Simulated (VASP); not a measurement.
# Al16CoCu8 (a cell with a defect) in VASP: single point with PBE

Aim: the single point of Al16CoCu8 (a cell with a defect) with PBE.

All numbers are computed with VASP 6.6.1; they aren't measurements. Logs are shortened: lines on timing, memory, paths and dates and some standing lists are left out, and cuts for length are marked.

### Step 1. The cell of the first run

The cell holds a defect, 25 atoms: a = 7.777 Å, b = 7.777 Å, c = 8.556 Å, α = 56.63°, β = 56.63°, γ = 66.75°.

### Step 2. Single point, PBE, collinear spin, ferromagnetic start

INCAR

```
SYSTEM = Al16CoCu8
PREC     = Accurate       ! precision mode
ENCUT    = 520            ! plane-wave cutoff, eV
EDIFF    = 1E-6           ! SCF threshold, eV
ISMEAR   = 1              ! smearing method
SIGMA    = 0.1            ! smearing width, eV
LREAL    = .False.        ! projectors in reciprocal space
LASPH    = .True.         ! aspherical terms in the spheres
NELM     = 200            ! most SCF steps
ALGO     = Normal         ! electronic algorithm
ISIF     = 2              ! what is computed and relaxed
LWAVE    = .False.        ! write WAVECAR
LCHARG   = .False.        ! write CHGCAR
ISPIN    = 2              ! spin polarisation
MAGMOM   = 0 0 0 0 0 0 0 0 0 0 0 0 0 0 0 0 0 0 0 0 0 0 0 0 1.5 ! initial moments
LORBIT   = 11             ! projections on sites
LMAXMIX  = 4              ! l up to which the mixer works
GGA      = PE             ! functional
NBANDS   = 94             ! bands
GGA_COMPAT= .False.
```

KPOINTS

```
regular mesh
0
Gamma
  1 1 1
  0 0 0
```

POSCAR

```
Al16CoCu8
1.0
    0.0000000000      6.0499377500      4.8865949300
    6.0499377500      0.0000000000      4.8865949300
    6.0499377500      6.0499377500      0.0000000000
Al Cu Co
16 8 1
Direct
    0.1213160240      0.9341852143      0.2222215603
    0.3358072981      0.1670019249      0.4813959863
    0.6637843330      0.3654116761      0.6898991822
    0.8250572558      0.6321650231      0.0160259438
   -0.0215705753      0.4967329395      0.6757857364
    0.2086212727      0.7667442054      0.9286939005
    0.4855137718      0.0109763271      0.1945056218
    0.7497996068      0.2663513267      0.3738154254
   -0.0056104348      0.5027652092      0.3617367437
    0.2519696832      0.7721109029      0.5686207435
    0.4966315349      0.0119105144      0.8919217605
    0.7551823124      0.2727072655      0.0661795272
    0.1366918643      0.3420281920      0.0031150287
    0.4227224381      0.6148374727      0.2297675813
    0.6929013320      0.8460060478      0.4455931922
    0.9550814612      0.0781924386      0.7333773994
    0.1084001770      0.1418077935      0.3706746697
    0.3712989515      0.3807202055      0.6183631322
    0.6338812400      0.6229323670      0.8887088065
    0.8776789615      0.8757724956      0.1172686312
    0.1225638310      0.1350456124      0.8696134852
    0.3528917941      0.3986139175      0.1264078483
    0.6235673507      0.6261505178      0.3679144212
    0.8660785049      0.8890637001      0.6194014077
    0.4512965637      0.7863783585      0.7020728243
```

Potentials or basis: VASP PAW PBE potentials, release 64 (Al, Cu, Co).

Launch:

```console
> cat potpaw_PBE.64/Al/POTCAR potpaw_PBE.64/Cu/POTCAR potpaw_PBE.64/Co/POTCAR > POTCAR
> mpirun -np 1 vasp_gam > vasp.out
```

OUTCAR:

```text
SYSTEM = Al16CoCu8
   PREC = Accurate
   ENCUT = 520
   EDIFF = 1E-6
   ISMEAR = 1
   LREAL = .False.
   LASPH = .True.
   NELM = 200
   ISIF = 2
   ISPIN = 2
   LORBIT = 11
   GGA = PE

 ion  position               nearest neighbor table
   1  0.121  0.934  0.222-  17 2.49  21 2.52  14 2.66  13 2.66  11 2.70  24 2.73  20 2.76  15 2.93
                             7 2.98   6 3.08  10 3.10   8 3.22   9 3.25  12 3.35
   2  0.336  0.167  0.481-  22 2.49  17 2.53  25 2.60  16 2.62  18 2.66  21 2.68   7 2.81  15 2.91
                            10 2.99  14 3.04   9 3.08   8 3.12  12 3.18   6 3.24   5 3.32
   3  0.664  0.365  0.690-  23 2.47  16 2.51   9 2.56  18 2.61  11 2.71   8 2.87   5 2.93  25 3.06
                            15 3.15  12 3.31
   4  0.825  0.632  0.016-  19 2.31  23 2.50  13 2.58  14 2.63  20 2.70  24 2.73   8 2.75  12 2.81
                             5 3.09   6 3.12  16 3.12  11 3.15  10 3.34
   5  0.978  0.497  0.676-  19 2.45  21 2.52   9 2.60  12 2.61  24 2.65  18 2.66   3 2.93  10 3.04
                            16 3.08   4 3.09  13 3.12  15 3.22   2 3.32
   6  0.209  0.767  0.929-  25 1.79  20 2.27  21 2.48  22 2.56  16 2.82   9 2.87  10 2.89  19 2.93
                             1 3.08   4 3.12  13 3.22   2 3.24  14 3.26  11 3.27
   7  0.486  0.011  0.195-  17 2.53  11 2.54  23 2.58  10 2.59  22 2.60  20 2.62   2 2.81  15 2.83
                            12 2.85   1 2.98  14 3.13
   8  0.750  0.266  0.374-  23 2.55  17 2.56  12 2.58  18 2.65  24 2.66   4 2.75   3 2.87  13 2.88
                             9 3.06  14 3.11   2 3.12  15 3.15   1 3.22  11 3.36
   9  0.994  0.503  0.362-  22 2.51  17 2.56   3 2.56   5 2.60  23 2.63  20 2.64   6 2.87  15 2.91
                            16 3.05   8 3.06   2 3.08  14 3.19   1 3.25
  10  0.252  0.772  0.569-  25 2.44  17 2.56  23 2.59   7 2.59  24 2.62  18 2.66   6 2.89  16 2.96
                             2 2.99   5 3.04   1 3.10  14 3.17  15 3.18  13 3.29   4 3.34
  11  0.497  0.012  0.892-   7 2.54   1 2.70   3 2.71  24 2.74  18 2.75  21 2.76  19 2.79  14 2.82
                            13 3.07   4 3.15  25 3.18  16 3.19   6 3.27   8 3.36
  12  0.755  0.273  0.066-  19 2.37  21 2.53   8 2.58   5 2.61  20 2.70  22 2.72   4 2.81   7 2.85
                            13 2.93  15 3.08   2 3.18  14 3.23  16 3.29   3 3.31   1 3.35
  13  0.137  0.342  0.003-  21 2.49  17 2.55   4 2.58  18 2.64   1 2.66  22 2.68   8 2.88  12 2.93
                            11 3.07   5 3.12   6 3.22  10 3.29
  14  0.423  0.615  0.230-  19 2.41  23 2.47  22 2.61   4 2.63  18 2.64   1 2.66  11 2.82   2 3.04
                             8 3.11   7 3.13  10 3.17   9 3.19  12 3.23   6 3.26
  15  0.693  0.846  0.446-  25 1.90  20 2.26  23 2.46  24 2.69   7 2.83   9 2.91   2 2.91   1 2.93
                            19 3.01  12 3.08   8 3.15   3 3.15  10 3.18   5 3.22
  16  0.955  0.078  0.733-  21 2.44  17 2.45   3 2.51  20 2.55  24 2.59   2 2.62   6 2.82  10 2.96
                             9 3.05   5 3.08   4 3.12  11 3.19  12 3.29
  17  0.108  0.142  0.371-  24 2.42  16 2.45  22 2.45   1 2.49   7 2.53   2 2.53  13 2.55   8 2.56
                             9 2.56  10 2.56
  18  0.371  0.381  0.618-  21 2.42  23 2.43   3 2.61  14 2.64  13 2.64   8 2.65   5 2.66   2 2.66
                            10 2.66  11 2.75
  19  0.634  0.623  0.889-  25 2.24   4 2.31  12 2.37  14 2.41  24 2.45   5 2.45  22 2.48  11 2.79
                             6 2.93  15 3.01
  20  0.878  0.876  0.117-  15 2.26   6 2.27  23 2.46  21 2.46  16 2.55   7 2.62   9 2.64  12 2.70
                             4 2.70   1 2.76
[... 326 lines left out ...]
 Fermi energy:         8.8276696152

 spin component 2

 k-point     1 :       0.0000    0.0000    0.0000
  band No.  band energies     occupation
      1      -2.5839      1.00000
      2       0.3121      1.00000
      3       0.4564      1.00000
      4       0.6217      1.00000
      5       0.7071      1.00000
      6       0.9415      1.00000
[... 76 lines left out ...]
     83      10.3359     -0.00000
     84      10.4030     -0.00000
 [bands above 84 left out]

------------------------ aborting loop because EDIFF is reached ----------------------------------------

  FORCE on cell =-STRESS in cart. coord.  units (eV):
  Direction    XX          YY          ZZ          XY          YZ          ZX
  --------------------------------------------------------------------------------------
  -------------------------------------------------------------------------------------
  Total       11.9324948     33.3356961     30.1034651      0.6807771     -1.0399895    -21.1217633
  in kB       53.4445826    149.3076164    134.8307413      3.0491400     -4.6580204    -94.6024984
  external PRESSURE =     112.5276468 kB  Pullay stress =       0.0000000 kB

 VOLUME and BASIS-vectors are now :
 -----------------------------------------------------------------------------
  energy-cutoff  :      520.00
  volume of cell :      357.72
      direct lattice vectors                 reciprocal lattice vectors
     0.000000000  6.049937750  4.886594930    -0.082645478  0.082645478  0.102320738
     6.049937750  0.000000000  4.886594930     0.082645478 -0.082645478  0.102320738
     6.049937750  6.049937750  0.000000000     0.082645478  0.082645478 -0.102320738

 POSITION                                       TOTAL-FORCE (eV/Angst)
 -----------------------------------------------------------------------------------
      6.99619      2.07838      5.15781        -0.335314      0.012883      0.138948
      3.92277      4.94403      2.45702        -0.723236      1.317730     -0.405291
      6.38456      8.18970      5.02926         1.448519     -0.274170      0.241907
      3.92151      5.08850      7.12085        -0.081248      0.368593      0.598669
      7.09366     10.00790      7.20852        -0.129985     -0.322186      0.285858
     10.25729      6.88069      4.76622         4.591587     -0.137003     -5.881858
[... 17 lines left out ...]
      9.12612      8.98706      8.57667        -0.238606     -0.159072     -0.438976
      9.00504      6.97781      6.04802        -2.747455     -0.524701      1.990871
 -----------------------------------------------------------------------------------
    total drift:                                0.000658      0.001131     -0.000326

  FREE ENERGIE OF THE ION-ELECTRON SYSTEM (eV)
  ---------------------------------------------------
  free  energy   TOTEN  =       -84.2639859252 eV

  energy  without entropy=      -84.2634668487  energy(sigma->0) =      -84.26381290

 total charge

# of ion       s       p       d       tot
------------------------------------------
    1        0.411   0.374   0.000   0.785
    2        0.392   0.370   0.000   0.762
    3        0.405   0.381   0.000   0.786
    4        0.410   0.399   0.000   0.810
    5        0.400   0.389   0.000   0.789
    6        0.483   0.447   0.000   0.930
[... 17 lines left out ...]
   24        0.437   0.405   9.163  10.005
   25        0.534   0.531   7.864   8.928
--------------------------------------------------
tot         10.818  11.098  80.823 102.740

 magnetization (x)

# of ion       s       p       d       tot
------------------------------------------
    1        0.002   0.007   0.000   0.009
    2        0.009   0.015   0.000   0.024
    3        0.003   0.015   0.000   0.018
    4        0.005   0.006   0.000   0.011
    5        0.003   0.034   0.000   0.038
    6        0.002   0.017   0.000   0.019
[... 17 lines left out ...]
   24       -0.001   0.007   0.001   0.007
   25        0.002   0.004  -0.000   0.007
--------------------------------------------------
tot          0.065   0.434   0.082   0.581
```

OSZICAR:

```text
N       E                     dE             d eps       ncg     rms          rms(c)
DAV:   1     0.147508945353E+04    0.14751E+04   -0.62747E+04   382   0.201E+03
DAV:   2     0.174479757764E+03   -0.13006E+04   -0.12398E+04   376   0.474E+02
[... 21 lines left out ...]
DAV:  24    -0.842640236159E+02    0.12369E-03   -0.81264E-04   488   0.937E-02    0.284E-02
DAV:  25    -0.842640049483E+02    0.18668E-04   -0.19619E-04   528   0.827E-02    0.223E-02
DAV:  26    -0.842639925765E+02    0.12372E-04   -0.17264E-04   576   0.105E-01    0.134E-02
DAV:  27    -0.842639872115E+02    0.53650E-05   -0.12101E-04   528   0.616E-02    0.882E-03
DAV:  28    -0.842639861450E+02    0.10665E-05   -0.32656E-05   520   0.368E-02    0.520E-03
DAV:  29    -0.842639859252E+02    0.21985E-06   -0.64614E-06   336   0.180E-02
   1 F= -.84263986E+02 E0= -.84263813E+02  d E =-.519076E-03  mag=     1.6632
```

stdout:

```text
POSCAR found type information on POSCAR AlCuCo
 POSCAR found :  3 types and      25 ions
 scaLAPACK will be used
 -----------------------------------------------------------------------------
|                                                                             |
|                                                                             |
|     You have a (more or less) 'large supercell' and for larger cells it     |
|     might be more efficient to use real-space projection operators.         |
|     Therefore, try LREAL= Auto in the INCAR file.                           |
|     Mind: For very accurate calculation, you might also keep the            |
|     reciprocal projection scheme (i.e. LREAL=.FALSE.).                      |
|                                                                             |
 -----------------------------------------------------------------------------

 LDA part: xc-table for (Slater+PW92), standard interpolation
 POSCAR, INCAR and KPOINTS ok, starting setup
 FFT: planning ... GRIDC
 FFT: planning ... GRID_SOFT
 FFT: planning ... GRID
 WAVECAR not read
 entering main loop
```

Run time: 9.2 min. Hardware: 1 thread of Intel Xeon 8481C, shared host; peak memory 0.69 GiB.

Results:

```
Free energy                                           : -84.2640 eV
Pressure                                              : 11.3 GPa
Largest force                                         : 7.463 eV/Å
Net moment                                            : 1.66 μB per cell
Site moments                                          : Al +0.01, +0.02, +0.04, +0.03 (each value once); Cu +0.01, +0.07, +0.02, +0.06, +0.04 (each value once); Co +0.01 μB
Valence electrons inside the program's atomic spheres : Al 0.79, 0.76, 0.81, 0.93, 0.80, 0.78, 0.77, 0.89 (each value once); Cu 10.18, 10.04, 10.23, 10.15, 10.17, 10.01 (each value once); Co 8.93
```

Forces on the atoms (eV/Å):
```
Al  -0.335  0.013  0.139
Al  -0.723  1.318 -0.405
Al   1.449 -0.274  0.242
Al  -0.081  0.369  0.599
Al  -0.130 -0.322  0.286
Al   4.592 -0.137 -5.882
Al  -0.367 -0.330  0.109
Al   0.014  0.177  0.265
Al  -0.108 -0.112 -0.273
Al   0.734  0.775 -0.106
Al  -0.995 -0.807 -0.820
Al   0.272  0.597 -0.610
Al   0.200  0.116 -0.158
Al   0.375 -0.367 -0.031
Al  -1.677  0.302  4.024
Al   0.099 -0.617 -0.315
Cu  -0.085  0.112  0.299
Cu   0.124  0.001  0.063
Cu  -0.139 -0.139  0.182
Cu   0.068 -0.941  0.002
Cu  -0.312  0.701  0.410
Cu  -0.326 -0.349  0.463
Cu   0.339  0.599 -0.033
Cu  -0.239 -0.159 -0.439
Co  -2.747 -0.525  1.991
```

Caveat: the k points lie up to 0.98 Å⁻¹ apart, too coarse for converged energies, forces and pressures; atoms lie so close that the PAW spheres overlap strongly, which falsifies energies and pressures.
